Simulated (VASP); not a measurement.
Ir: single point with PBE

Ir:

```
CELL_PARAMETERS angstrom
1.89662 1.89662 0.00000
-1.94500 1.94500 0.00000
0.00000 0.00000 3.89001
ATOMIC_POSITIONS crystal
Ir 0.00000 0.00000 0.00000
Ir 0.50000 0.50000 0.50000
```

This cell differs from its parent crystal: uniaxial strain along a: -2.0 %.

```json
{
 "Program": "VASP 6.6.1",
 "Task": "single point",
 "Functional": "PBE",
 "Potentials or basis": "VASP PAW PBE potentials, release 64 (Ir)",
 "Cutoff": "520 eV",
 "k mesh": "18 × 18 × 14",
 "Occupations": "gaussian, width 0.1 eV",
 "Spin": "no spin polarisation"
}
```

```yaml
Pressure: 4.5 GPa
Band_gap_on_the_k_mesh: zero (bands 9 and 10 overlap by 3.30 eV)
```

Stress tensor (GPa, compression positive):
```
6.18 7.03 0.00
7.03 6.18 0.00
0.00 0.00 1.10
```

Levels at points of the mesh, in eV from the Fermi level:
| k point | band 5 | band 6 | band 7 | band 8 | band 9 | band 10 | band 11 | band 12 | band 13 | band 14 |
| --- | --- | --- | --- | --- | --- | --- | --- | --- | --- | --- |
| (0.00, 0.00, 0.00) | -3.93 | -3.55 | -1.27 | -1.06 | 0.86 | 1.43 | 1.43 | 1.53 | 10.09 | 11.32 |
| (0.50, 0.00, 0.00) | -4.35 | -4.35 | -2.55 | -2.55 | -1.38 | -1.38 | 3.19 | 3.19 | 11.49 | 11.49 |
| (0.00, 0.50, 0.00) | -4.56 | -4.56 | -2.14 | -2.14 | -1.20 | -1.20 | 2.61 | 2.61 | 11.24 | 11.24 |
| (0.50, 0.50, 0.00) | 0.81 | 0.81 | 1.36 | 1.36 | 1.54 | 1.54 | 1.80 | 1.80 | 10.45 | 10.45 |
| (0.00, 0.00, 0.50) | -3.06 | -3.06 | -1.93 | -1.93 | -1.65 | -1.65 | -0.17 | -0.17 | 17.60 | 17.60 |
| (0.50, 0.00, 0.50) | -3.85 | -3.85 | -0.59 | -0.59 | 0.76 | 0.76 | 1.04 | 1.04 | 7.33 | 7.33 |
| (0.00, 0.50, 0.50) | -3.62 | -3.62 | -0.85 | -0.85 | 0.78 | 0.78 | 0.90 | 0.90 | 6.93 | 6.93 |
| (0.50, 0.50, 0.50) | -4.66 | -4.66 | -1.78 | -1.78 | 1.52 | 1.52 | 8.27 | 8.27 | 8.91 | 8.91 |

Run time: 3.4 min on 1 thread of Intel(R) Xeon(R) Platinum 8488C (Sapphire Rapids), with other jobs on the host, peak memory 0.4 GiB.

Caveat: the cell differs from its parent crystal (uniaxial strain along a: -2.0 %); the stress differs along the axes, from 1 to 6 GPa; spin-orbit coupling is left out, which moves the levels of the heavy elements.
